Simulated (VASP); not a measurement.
# MnS (F-43m) in VASP: notebook

Aim: see how the results for MnS move with the level of theory and the settings. Levels: PBEsol, LDA. Tasks: single point.

Everything below comes from runs of VASP 6.6.1. Logs are shortened: lines on timing, memory, paths and dates and some standing lists are left out, and cuts for length are marked.

## (1) The cell of the first run

The structure is cubic, space group F-43m (No. 216). Conventional cell: a = 4.947 Å, b = 4.947 Å, c = 4.947 Å, α = 90.00°, β = 90.00°, γ = 90.00°. Within 2.8 Å of Mn (site symmetry -43m) lie 4 S at 2.14 Å. Within 2.8 Å of S (site symmetry -43m) lie 4 Mn at 2.14 Å.

## (2) Single point, PBEsol

INCAR reads:

```
ALGO = Normal
EDIFF = 1E-6
ENCUT = 520
GGA = PS
ISIF = 2
ISMEAR = -1
LASPH = T
LCHARG = F
LREAL = F
LWAVE = F
NBANDS = 16
NELM = 60
PREC = Accurate
SIGMA = 0.05
```

KPOINTS reads:

```
k-points
0
Gamma
  9 9 9
```

POSCAR reads:

```
MnS
1.0
    0.0000000000      2.4734634191      2.4734634191
    2.4734634191      0.0000000000      2.4734634191
    2.4734634191      2.4734634191      0.0000000000
Mn S
1 1
Direct
    0.0000000000      0.0000000000      0.0000000000
    0.7500000000      0.7500000000      0.7500000000
```

Potentials or basis: VASP PAW PBE potentials, release 64 (Mn_pv, S).

Started as:

```
> cat potpaw_PBE.64/Mn_pv/POTCAR potpaw_PBE.64/S/POTCAR > POTCAR
> mpirun -np 1 vasp_std > vasp.out
```

OUTCAR:

```text
EDIFF = 1E-6
   ENCUT = 520
   GGA = PS
   ISIF = 2
   ISMEAR = -1
   LASPH = T
   LREAL = F
   NELM = 60
   PREC = Accurate

 ion  position               nearest neighbor table
   1  0.000  0.000  0.000-   2 2.14   2 2.14   2 2.14   2 2.14
   2  0.750  0.750  0.750-   1 2.14   1 2.14   1 2.14   1 2.14

  LATTYP: Found a face centered cubic cell.
 ALAT       =     4.9469268382

  Lattice vectors:

 A1 = (   0.0000000000,   2.4734634191,   2.4734634191)
 A2 = (   2.4734634191,   0.0000000000,   2.4734634191)
 A3 = (   2.4734634191,   2.4734634191,   0.0000000000)

Analysis of symmetry for initial positions (statically):
=====================================================================
 Subroutine PRICEL returns:
 Original cell was already a primitive cell.

 Routine SETGRP: Setting up the symmetry group for a
 face centered cubic supercell.

 Subroutine GETGRP returns: Found 24 space group operations
 (whereof 24 operations were pure point group operations)
 out of a pool of 48 trial point group operations.

The static configuration has the point symmetry T_d .

Analysis of symmetry for dynamics (positions and initial velocities):
=====================================================================
 Subroutine PRICEL returns:
 Original cell was already a primitive cell.

 Routine SETGRP: Setting up the symmetry group for a
 face centered cubic supercell.

 Subroutine GETGRP returns: Found 24 space group operations
 (whereof 24 operations were pure point group operations)
 out of a pool of 48 trial point group operations.

The dynamic configuration has the point symmetry T_d .

 Subroutine INISYM returns: Found 24 space group operations
 (whereof 24 operations are pure point group operations),
 and found     1 'primitive' translations

----------------------------------------------------------------------------------------

                                     Primitive cell

  volume of cell :      30.2654

  direct lattice vectors                    reciprocal lattice vectors
     0.000000000  2.473463419  2.473463419    -0.202145702  0.202145702  0.202145702
     2.473463419  0.000000000  2.473463419     0.202145702 -0.202145702  0.202145702
     2.473463419  2.473463419  0.000000000     0.202145702  0.202145702 -0.202145702

  length of vectors
     3.498005513  3.498005513  3.498005513     0.350126627  0.350126627  0.350126627

  position of ions in fractional coordinates (direct lattice)
     0.000000000  0.000000000  0.000000000
[... 77 lines left out ...]
   NELM   =     60;   NELMIN=  2; NELMDL= -5     # of ELM steps
   EDIFF  = 0.1E-05   stopping-criterion for ELM
   LREAL  =      F    real-space projection
   EDIFFG = 0.1E-04   stopping-criterion for IOM
   NSW    =      0    number of steps for IOM
   IBRION =     -1    ionic relax: 0-MD 1-quasi-New 2-CG
   NFREE  =      0    steps in history (QN), initial steepest desc. (CG)
   ISIF   =      2    stress and relaxation
   ISYM   =      2    0-nonsym 1-usesym 2-fastsym
   POTIM  = 0.5000    time-step for ionic-motion
   TEBEG  =    0.0;   TEEND  =   0.0 temperature during run
   PSTRESS=    0.0 pullay stress
   NELECT =      19.0000    total number of electrons
   NUPDOWN=      -1.0000    fix difference up-down
   EMIN   =  10.00;   EMAX   =-10.00  energy-range for DOS
   EFERMI =   0.00;   METHOD = LEGACY
   ISMEAR =    -1;   SIGMA  =   0.05  broadening in eV -4-tet -1-fermi 0-gaus
   EFERMI_NEDOS =   21; number of points for ismear=-14 and -15
   IALGO  =     38    algorithm
   IMIX   =      4    mixing-type and parameters
     AMIX     =   0.40;   BMIX     =  1.00
     AMIX_MAG =   1.60;   BMIX_MAG =  1.00
  volume/ion in A,a.u.               =      15.13       102.12
  Fermi-wavevector in a.u.,A,eV,Ry     =   1.401771  2.648964 26.734947  1.964963
  Thomas-Fermi vector in A             =   2.524600
   LORBIT       =      0    0 simple, 1 ext, 2 COOP (PROOUT), +10 PAW based schemes
   GGA     = PS    functional components
   LHFCALC =     F    Hartree Fock is set to
   AEXX    =    0.0000 exact exchange contribution
   IVDW    =     0    specifies the selected vdW correction
   LEPSILON=     F    determine dielectric tensor
   LRPA    =     F    only Hartree local field effects (RPA)
 non-spin polarized calculation
  energy-cutoff  :      520.00
  volume of cell :       30.27
 maximum number of plane-waves:       869
 NGX is ok and might be reduce to    28
   NGX = 13   NGY = 13   NGZ = 13

 number of electron      18.9999987 magnetization

 Free energy of the ion-electron system (eV)
  ---------------------------------------------------
  ext. energy  EPLUGINS =         0.00000000
  ---------------------------------------------------
  free energy    TOTEN  =       -14.77314393 eV

  energy without entropy =      -14.75096801  energy(sigma->0) =      -14.76205597

 E-fermi :   7.2789     XC(G=0): -11.4247

 val. band max:        7.2599978808   @ k =   0.4444   0.3333   0.0000
 cond. band min:       7.3091268098   @ k =  -0.3333   0.2222   0.0000
 fundamental gap:      0.0491289290
 Fermi energy:         7.2789114359

 k-point     1 :       0.0000    0.0000    0.0000
  band No.  band energies     occupation
      1     -40.2471      2.00000
      2     -40.2471      2.00000
      3     -40.2471      2.00000
      4      -7.9731      2.00000
      5       2.6101      2.00000
      6       2.6101      2.00000
[... 433 lines left out ...]
      3     -40.2566      2.00000
      4      -6.3004      2.00000
      5       0.6294      2.00000
      6       3.2357      2.00000
[... 8 lines left out ...]
     15      20.5460      0.00000
     16      20.7890      0.00000

 [... further k-points ...]

------------------------ aborting loop because EDIFF is reached ----------------------------------------

  FORCE on cell =-STRESS in cart. coord.  units (eV):
  Direction    XX          YY          ZZ          XY          YZ          ZX
  --------------------------------------------------------------------------------------
  -------------------------------------------------------------------------------------
  Total       -0.5475092     -0.5475092     -0.5475092     -0.0000000      0.0000000      0.0000000
  in kB      -28.9838149    -28.9838149    -28.9838149     -0.0000000      0.0000000      0.0000000
  external PRESSURE =     -28.9838149 kB  Pullay stress =       0.0000000 kB

 VOLUME and BASIS-vectors are now :
 -----------------------------------------------------------------------------
  energy-cutoff  :      520.00
  volume of cell :       30.27
      direct lattice vectors                 reciprocal lattice vectors
     0.000000000  2.473463419  2.473463419    -0.202145702  0.202145702  0.202145702
     2.473463419  0.000000000  2.473463419     0.202145702 -0.202145702  0.202145702
     2.473463419  2.473463419  0.000000000     0.202145702  0.202145702 -0.202145702

 POSITION                                       TOTAL-FORCE (eV/Angst)
 -----------------------------------------------------------------------------------
      0.00000      0.00000      0.00000         0.000000      0.000000      0.000000
      3.71020      3.71020      3.71020        -0.000000     -0.000000     -0.000000
 -----------------------------------------------------------------------------------
    total drift:                               -0.000001     -0.000001     -0.000001

  FREE ENERGIE OF THE ION-ELECTRON SYSTEM (eV)
  ---------------------------------------------------
  free  energy   TOTEN  =       -14.7731439256 eV

  energy  without entropy=      -14.7509680073  energy(sigma->0) =      -14.76205597
```

OSZICAR:

```text
N       E                     dE             d eps       ncg     rms          rms(c)
DAV:   1     0.146452194709E+03    0.14645E+03   -0.10588E+04  1120   0.127E+03
DAV:   2    -0.104552221050E+02   -0.15691E+03   -0.15152E+03  1312   0.334E+02
DAV:   3    -0.163753775401E+02   -0.59202E+01   -0.58864E+01  1296   0.726E+01
DAV:   4    -0.164464058284E+02   -0.71028E-01   -0.71018E-01  1368   0.829E+00
DAV:   5    -0.164477611942E+02   -0.13554E-02   -0.13554E-02  1232   0.116E+00    0.164E+01
DAV:   6    -0.168884241441E+02   -0.44066E+00   -0.22969E+01  1120   0.582E+01    0.136E+01
DAV:   7    -0.148043750812E+02    0.20840E+01   -0.86197E+00  1120   0.393E+01    0.493E+00
DAV:   8    -0.147736701170E+02    0.30705E-01   -0.26359E-01  1144   0.539E+00    0.687E-01
DAV:   9    -0.147732247968E+02    0.44532E-03   -0.16658E-02  1368   0.120E+00    0.290E-01
DAV:  10    -0.147731453422E+02    0.79455E-04   -0.43333E-04  1304   0.190E-01    0.180E-01
DAV:  11    -0.147731509437E+02   -0.56016E-05   -0.15121E-04  1336   0.137E-01    0.337E-02
DAV:  12    -0.147731440631E+02    0.68806E-05   -0.40976E-05  1328   0.849E-02    0.160E-02
DAV:  13    -0.147731439256E+02    0.13756E-06   -0.37368E-06  1152   0.204E-02
   1 F= -.14773144E+02 E0= -.14762056E+02  d E =-.221759E-01
```

stdout:

```text
POSCAR found type information on POSCAR MnS
 POSCAR found :  2 types and       2 ions
 scaLAPACK will be used
 -----------------------------------------------------------------------------
|                                                                             |
|                                                                             |
|     You enforced a specific xc type in the INCAR file but a different       |
|     I HOPE YOU KNOW WHAT YOU ARE DOING!                                     |
|                                                                             |
 -----------------------------------------------------------------------------

 LDA part: xc-table for (Slater+PW92), standard interpolation
 POSCAR, INCAR and KPOINTS ok, starting setup
 FFT: planning ... GRIDC
 FFT: planning ... GRID_SOFT
 FFT: planning ... GRID
 WAVECAR not read
 entering main loop
```

Run time: 18 s. Hardware: 1 thread of Intel Xeon 8259CL, shared host; peak memory 0.16 GiB.

What came out:

- Free energy: -14.7731 eV
- Pressure: -2.9 GPa
- Band gap on the k mesh: zero (an odd number of electrons rules out a gap without spin polarisation)

Caveat: the PAW data sets were made with another functional, which shifts forces and pressure a little; the run has no spin polarisation; semilocal functionals often make such compounds metallic where correlation or magnetic order opens a gap, which also shifts bond lengths. Spin polarisation is off, so any magnetic state and its effect on volume and gap are missing.

(Part 1 of 2 ends here.)
